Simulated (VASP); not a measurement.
Write the native input for VASP 6.6.1 that does the following.

* Task: single point
* Functional: PBE
* Potentials or basis: VASP PAW PBE potentials, release 64 (O, H, S)
* Cutoff: 520 eV
* k mesh: 1 × 1 × 1
* Occupations: fermi-dirac, width 0.02 eV
* Spin: no spin polarisation
* Dipole correction: no
* Further INCAR settings: ALGO = Normal; EDIFF = 1e-06; NBANDS = 39

The structure of H4SO lies in POSCAR:

```
H4SO
1.0
    6.4633040000      0.0000000000      0.0000000000
    0.0000000000      6.4633040000      0.0000000000
    0.0000000000      0.0000000000      6.4633040000
O H S
3 12 3
Direct
    0.8115199285      0.3082943337      0.3920904850
    0.9198391411      0.7733970118      0.1488248116
    0.2549315335      0.4754998372      0.1794902421
    0.9508449548      0.3090524599      0.4300122662
    0.8063987088      0.4321319251      0.3277580631
    1.0021963999      0.8999731407      0.0995620816
    0.8536191397      0.7111842488      0.0323518745
    0.3236425209      0.5652372223      0.0719291557
    0.1582627090      0.5765936431      0.2364425377
    0.2090262194      0.1814242375      0.9348778891
   -0.0139557106      0.2640290477      0.8068473957
    0.5065056510      0.5796880357      0.5976664567
    0.6606218739      0.4655823090      0.7828967971
    0.5125551885      0.1416767647      0.3538747365
    0.4667581782     -0.1392321946      0.4210230557
    0.0849101327      0.0899075767      0.7985389516
    0.5730815075      0.6550674392      0.7762283810
    0.3764173865     -0.0040072384      0.3016568616
```

One way to write it, as run:

INCAR

```
  ALGO = Normal
  EDIFF = 1E-6
  ENCUT = 520
  GGA = PE
  GGA_COMPAT = F
  ISIF = 2
  ISMEAR = -1
  LASPH = T
  LCHARG = F
  LREAL = F
  LWAVE = F
  NBANDS = 39
  NELM = 120
  PREC = Accurate
  SIGMA = 0.02
```

KPOINTS

```
k-points
0
Gamma
  1 1 1
```

Potentials or basis: VASP PAW PBE potentials, release 64 (O, H, S).

Command:

```sh
$ cat potpaw_PBE.64/O/POTCAR potpaw_PBE.64/H/POTCAR potpaw_PBE.64/S/POTCAR > POTCAR
$ mpirun -np 1 vasp_gam > vasp.out
```

It gave:

The pressure is 2.7 GPa and the largest force is 4.797 eV/Å.

Caveat: the k points lie up to 0.97 Å⁻¹ apart, too coarse for converged energies, forces and pressures; the atoms stand as in a frame of molecular dynamics.

It took 24 s on 1 thread of Intel Xeon 8481C, with other jobs on the host, peak memory 0.3 GiB.
